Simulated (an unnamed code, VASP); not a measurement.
# Two plane-wave programs on I

```xyz
3
Lattice="2.2035 1.2722 7.1109 -2.2035 1.2722 7.1109 0.0000 -2.5444 7.1109" Properties=species:S:1:pos:R:3 pbc="T T T"
I     0.0000    0.0000    0.0000
I     0.0000    0.0000    4.7499
I     0.0000    0.0000   16.5829
```

Alike in both runs: functional PBE; k mesh 12 × 12 × 12; occupations gaussian, width 0.1 eV; no spin polarisation.

The unnamed code relaxed the structure, and its values are those at the end. VASP's run is a single point on that final structure, the one shown.

|  | VASP | unnamed code |
| --- | --- | --- |
| version | VASP 6.6.1 | unnamed code |
| potentials or method | VASP PAW PBE potentials, release 64 (I) | scalar-relativistic, plane waves, PAW |
| plane-wave cutoff (eV) | 520 | 420 |
| valence electrons in the cell | 21 | 51 |

The unnamed code gave:

```
gap on the k mesh at the Fermi level (eV) : none
pressure (GPa)                            : 0.0
rms of the force components (eV/Å)        : 0.003
```

Which values does VASP return?

gap on the k mesh at the Fermi level (eV): none; pressure (GPa): -0.1; rms of the force components (eV/Å): 0.003.

A gap of «none» marks a metal or a gap that the smearing closes. With one functional, cell and mesh, what is left measures potentials, basis and numerics. VASP's potentials hold 21 valence electrons a cell and the unnamed code's 51, so a difference there can come from the potentials and not from the codes.

Neither program's run includes spin-orbit coupling.
